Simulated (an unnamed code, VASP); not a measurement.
**KMnF3: VASP beside the unnamed code**

```
F K Mn
1.0
     4.18690    0.00000    0.00000
     0.00000    4.18690    0.00000
     0.00000    0.00000    4.18690
F K Mn
3 1 1
Cartesian
  2.0934 0.0000 0.0000
  0.0000 2.0934 0.0000
  0.0000 0.0000 2.0934
  2.0934 2.0934 2.0934
  0.0000 0.0000 0.0000
```

Alike in both runs: task single point; functional HSE06; k mesh 3 × 3 × 3; occupations fermi-dirac, width 0.1 eV; collinear spin.

|  | VASP | unnamed code |
| --- | --- | --- |
| version | VASP 6.6.1 | unnamed code |
| potentials or method | VASP PAW PBE potentials, release 64 (F, K_sv, Mn_pv) | PAW, plane waves, scalar-relativistic |
| plane-wave cutoff (eV) | 520 | 420 |
| valence electrons in the cell | 43 | 45 |

VASP gave:

- gap on the k mesh at the Fermi level (eV): 4.31
- pressure (GPa): 1.7
- net moment per atom (μB): 1.00
- size of the moment on the site where the two differ most (μB): 4.65

What did the unnamed code give for the same quantities?

gap on the k mesh at the Fermi level (eV): 4.32; pressure (GPa): 1.4; net moment per atom (μB): 1.00; size of the moment on the site where the two differ most (μB): 4.26.

Site moments also hang on the region over which each program counts them. VASP's potentials hold 43 valence electrons a cell and the unnamed code's 45, so a difference there can come from the potentials and not from the codes. The unnamed code's warnings: no starting moments, stability check not made, stress exchange threshold loose, stress scf threshold loose.

The k mesh is coarse, so the values compare programs but aren't converged.

Run times:

- unnamed code: 23 s of wall time on 4 threads of an Intel Xeon at 2.5 GHz (Skylake/Cascade Lake), started by `dft run input.yaml --threads 4 --pin off --max-ram 10240MiB --backend cpu --events-out ev --progress --plain --runs-dir out`.

Each run was timed once on a host shared with other jobs, which can slow it. A time includes anything else that the run computed. The unnamed code was a development build. These times show the scale of the cost.
